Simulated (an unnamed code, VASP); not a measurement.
**One calculation of In2O3, two programs**

```xyz
5
Lattice="3.3853 0.0000 0.0000 -1.6926 2.9317 0.0000 0.0000 0.0000 6.0348" Properties=species:S:1:pos:R:3 pbc="T T T"
In    0.0000    1.9545    1.4307
In    1.6926    0.9772    4.6041
O     0.0000    0.0000    0.0000
O     0.0000    1.9545    3.9482
O     1.6926    0.9772    2.0866
```

Alike in both runs: task single point; functional r2SCAN; k mesh 9 × 9 × 4; no spin polarisation.

|  | VASP | unnamed code |
| --- | --- | --- |
| version | VASP 6.6.1 | unnamed code |
| potentials or method | VASP PAW PBE potentials, release 64 (In_d, O) | plane waves, PAW |
| plane-wave cutoff (eV) | 520 | 500 |
| occupations | gaussian, width 0.01 eV | fixed |
| valence electrons in the cell | 44 | 44 |

The unnamed code gave:

| Property | Result |
| --- | --- |
| gap on the k mesh at the Fermi level (eV) | 1.52 |
| pressure (GPa) | 6.0 |
| traceless stress, the component that is largest in VASP (GPa) | -1.69 |
| rms of the force components (eV/Å) | 0.077 |

Question: Which values does VASP return?

Answer: gap on the k mesh at the Fermi level (eV): 1.53; pressure (GPa): 7.1; traceless stress, the component that is largest in VASP (GPa): -2.11; rms of the force components (eV/Å): 0.084.

VASP's potentials were made for PBE, not for r2SCAN. Atom by atom the forces differ by 0.008 eV/Å (rms over components).

Time and hardware:

|  | VASP | unnamed code |
| --- | --- | --- |
| wall time | not given | 6.2 s |
| run on | 1 core | 2 threads |
| processor | Intel Xeon Platinum 8488C (Sapphire Rapids) | Arm Neoverse V1 |
| launch command | `mpirun -np 1 vasp_std > vasp.out` | `dft run input.yaml --threads 2 --pin off --max-ram 3686MiB --backend cpu --events-out ev --progress --plain --runs-dir out` |

Each time is that of a single run on a host shared with other jobs, which can slow it. A time includes anything else that the run computed. The unnamed code was a development build.
